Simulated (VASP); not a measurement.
Input of a VASP 6.6.1 run:

File INCAR:

```
SYSTEM = ZnPb2N2
PREC = Accurate ; ENCUT = 600
EDIFF = 1E-6 ; ISMEAR = 0
SIGMA = 0.01 ; LREAL = .False.
LASPH = .True. ; NELM = 120
ALGO = Normal ; ISIF = 2
LWAVE = .False. ; LCHARG = .False.
GGA = PE ; IVDW = 12
NBANDS = 33 ; GGA_COMPAT = .False.
```

Contents of KPOINTS:

```
Automatic mesh
0
Gamma
  5 5 2
  0 0 0
```

File POSCAR:

```
ZnPb2N2
1.0
    3.6736460000      0.0000000000      0.0000000000
   -1.8368230000      3.1814710000      0.0000000000
    0.0000000000      0.0000000000      9.2671570000
Zn Pb N
1 2 2
Direct
    0.0000000000      0.0000000000      0.5000000000
    0.6666666667      0.3333333333      0.1869330000
    0.3333333333      0.6666666667      0.8130670000
    0.0000000000      0.0000000000      0.6983190000
    0.0000000000      0.0000000000      0.3016810000
```

Potentials or basis: VASP PAW PBE potentials, release 64 (Zn, Pb_d, N).

Run with:

```bash
$ cat potpaw_PBE.64/Zn/POTCAR potpaw_PBE.64/Pb_d/POTCAR potpaw_PBE.64/N/POTCAR > POTCAR
$ mpirun -np 1 vasp_std > vasp.out
```

What does it give for the largest force?

0.040 eV/Å.

Estimate the band gap on the k mesh.

0.73 eV (least direct gap 1.36 eV).

Estimate the pressure.

-2.1 GPa.

Predict the dispersion energy per atom.

-0.246 eV.

Stress tensor (GPa, compression positive):
```
-2.02  0.00  0.00
 0.00 -2.02  0.00
 0.00  0.00 -2.13
```

Caveat: three body term missing; spin-orbit coupling is left out, which moves the levels of the heavy elements. A k mesh can miss the band edges.

Run time: the PBE+D3(BJ) single point behind this (5 atoms in its input) took 2 min of wall time on one MPI rank of Intel Xeon (Emerald Rapids). The host was shared with other jobs.
